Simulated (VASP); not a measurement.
Here is a VASP 6.6.1 calculation.

File INCAR:

```
PREC = Accurate
ENCUT = 500
EDIFF = 1E-6
ISMEAR = 0
SIGMA = 0.1
LREAL = False
LASPH = True
NELM = 120
ALGO = Normal
ISIF = 2
LWAVE = False
LCHARG = False
GGA = PE
NBANDS = 22
GGA_COMPAT = False
```

File KPOINTS:

```
Automatic mesh
0
Gamma
  10 10 10
  0.5 0.5 0.5
```

The input POSCAR:

```
B
1.0
   -2.4956447174      2.4956447174      2.4956447174
    2.4956447174     -2.4956447174      2.4956447174
    2.4956447174      2.4956447174     -2.4956447174
B
8
Direct
    0.2500000000      0.2500000000      0.2500000000
    0.5000000000      0.0000000000      0.2500000000
    0.0000000000      0.2500000000      0.5000000000
    0.2500000000      0.5000000000      0.0000000000
    0.7500000000      0.7500000000      0.7500000000
    0.5000000000      0.0000000000      0.7500000000
    0.0000000000      0.7500000000      0.5000000000
    0.7500000000      0.5000000000      0.0000000000
```

Potentials or basis: VASP PAW PBE potentials, release 64 (B).

Run with:

```sh
$ cat potpaw_PBE.64/B/POTCAR > POTCAR
$ mpirun -np 1 vasp_std > vasp.out
```

What does it give for the band gap on the k mesh?

Zero (bands 12 and 13 overlap by 3.88 eV).

Predict the pressure.

0.0 GPa.

Time and hardware: the PBE single point behind this (8 atoms in its input) needed 67 s (wall time) on one MPI rank of Intel Xeon 8481C. The host was shared with other jobs, which can slow a run.
